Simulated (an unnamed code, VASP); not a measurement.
Two plane-wave programs on ZrAl3Si3

```xyz
7
Lattice="5.2694 0.0000 0.0000 0.0000 5.2694 0.0000 0.0000 0.0000 5.2694" Properties=species:S:1:pos:R:3 pbc="T T T"
Zr    0.0000    0.0000    0.0000
Al    0.0000    2.6347    2.6347
Al    2.6347    0.0000    2.6347
Al    2.6347    2.6347    0.0000
Si    2.6347    0.0000    0.0000
Si    0.0000    2.6347    0.0000
Si    0.0000    0.0000    2.6347
```

Alike in both runs: functional PBE; k mesh 8 × 8 × 8; occupations gaussian, width 0.1 eV; no spin polarisation.

The unnamed code relaxed the structure, and its values are those at the end. VASP's run is a single point on that final structure, the one shown.

|  | VASP | unnamed code |
| --- | --- | --- |
| version | VASP 6.6.1 | unnamed code |
| potentials or method | VASP PAW PBE potentials, release 64 (Zr_sv, Al, Si), cutoff 500 eV | scalar-relativistic, plane waves, PAW |
| valence electrons in the cell | 33 | 33 |

```csv
,VASP,unnamed code,unnamed code less VASP
gap on the k mesh at the Fermi level (eV),none,none,-
pressure (GPa),0.0,0.0,0.00
```

A gap of «none» marks a metal or a gap that the smearing closes.

Run times:

|  | unnamed code | VASP |
| --- | --- | --- |
| wall time | 32 s | not given |
| run on | 1 thread | 1 core |
| processor | Arm Neoverse V1 | Intel Xeon Platinum 8259CL (Skylake/Cascade Lake) |
| launch command | `dft run input.yaml --threads 1 --pin off --max-ram 2560MiB --backend cpu --events-out ev --progress --plain --runs-dir out` | `mpirun -np 1 vasp_std > vasp.out` |

Each time is that of a single run on a shared host, so it is rough. The unnamed code's time covers its whole relaxation, of 4 steps. The unnamed code was a development build. These times show the scale of the cost.
